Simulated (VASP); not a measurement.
## Cr: single point with revPBE

Cr:

```
Cr
1.0
     2.25416    0.00000    0.00000
     0.00000    2.25416    0.00000
     0.00000    0.00000    2.25416
Cr
1
Cartesian
  0.0000 0.0000 0.0000
```

This cell differs from its parent crystal: volume scaled by 0.88.

| Item | Value |
| --- | --- |
| Program | VASP 6.6.1 |
| Task | single point |
| Functional | revPBE |
| Potentials or basis | VASP PAW PBE potentials, release 64 (Cr_pv) |
| Cutoff | 520 eV |
| k mesh | 15 × 15 × 15 |
| Occupations | fermi-dirac, width 0.1 eV |
| Spin | no spin polarisation |

- Pressure: 30.7 GPa
- Band gap on the k mesh: zero (band 6 reaches 12.43 eV, above the bottom of band 7 at 10.44 eV)

Levels at points of the mesh, in eV from the Fermi level:
| k point | band 2 | band 3 | band 4 | band 5 | band 6 | band 7 | band 8 | band 9 | band 10 | band 11 |
| --- | --- | --- | --- | --- | --- | --- | --- | --- | --- | --- |
| (0.00, 0.00, 0.00) | -42.41 | -42.41 | -7.75 | -3.66 | -3.66 | 2.87 | 2.87 | 2.87 | 7.67 | 21.06 |

It took 9.8 s on 1 thread of Intel(R) Xeon(R) Platinum 8259CL CPU @ 2.50GHz (Skylake/Cascade Lake), on a shared host, peak memory 0.13 GiB.

Caveat: the PAW data sets were made with another functional, which shifts forces and pressure a little; the run has no spin polarisation. Spin polarisation is off, so any magnetic state and its effect on volume and gap are missing.
